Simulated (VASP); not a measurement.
TiO2: single point with LDA

Crystal: TiO2.

```
CELL_PARAMETERS angstrom
4.69089 0.00000 0.00000
0.00000 4.69089 0.00000
0.00000 0.00000 2.89006
ATOMIC_POSITIONS crystal
Ti 0.00000 0.00000 0.00000
Ti 0.50000 0.50000 0.50000
O 0.30395 0.30395 0.00000
O 0.19605 0.80395 0.50000
O 0.69605 0.69605 0.00000
O 0.80395 0.19605 0.50000
```

- Program: VASP 6.6.1
- Task: single point
- Functional: LDA
- Potentials or basis: VASP PAW LDA potentials, release 64 (Ti_sv, O)
- Cutoff: 520 eV
- k mesh: 8 × 8 × 10
- Occupations: gaussian, width 0.05 eV
- Spin: no spin polarisation

```
Pressure               : -9.6 GPa
Largest force          : 0.232 eV/Å
Band gap on the k mesh : 1.78 eV
```

Forces on the atoms (eV/Å):
```
Ti   0.000  0.000  0.000
Ti   0.000  0.000  0.000
O    0.164  0.164  0.000
O   -0.164  0.164  0.000
O   -0.164 -0.164  0.000
O    0.164 -0.164  0.000
```

Stress tensor (GPa, compression positive):
```
-12.35   0.00   0.00
  0.00 -12.35   0.00
  0.00   0.00  -4.02
```

Levels at points of the mesh, in eV from the valence-band top:
```csv
k point,band 22,band 23,band 24,band 25,band 26,band 27
"(0.00, 0.00, 0.00)",-0.41,-0.41,0.00,1.78,1.98,2.54
"(0.50, 0.00, 0.00)",-1.32,-0.67,-0.67,2.43,2.43,3.07
"(0.50, 0.50, 0.00)",-1.06,-1.02,-1.02,1.79,1.79,2.63
"(0.00, 0.00, 0.50)",-2.15,-1.39,-1.39,2.92,2.92,3.49
"(0.50, 0.00, 0.50)",-1.99,-0.94,-0.94,1.88,1.88,3.49
"(0.50, 0.50, 0.50)",-1.16,-0.65,-0.65,2.58,2.58,3.14
```

Wall time 4.6 min on 1 thread of Intel(R) Xeon(R) Platinum 8259CL CPU @ 2.50GHz (Skylake/Cascade Lake), on a shared host, peak memory 0.26 GiB.

Caveat: the stress differs along the axes, from -12 to -4 GPa. Expect the measured gap to be larger: semilocal functionals such as LDA lack the derivative discontinuity.
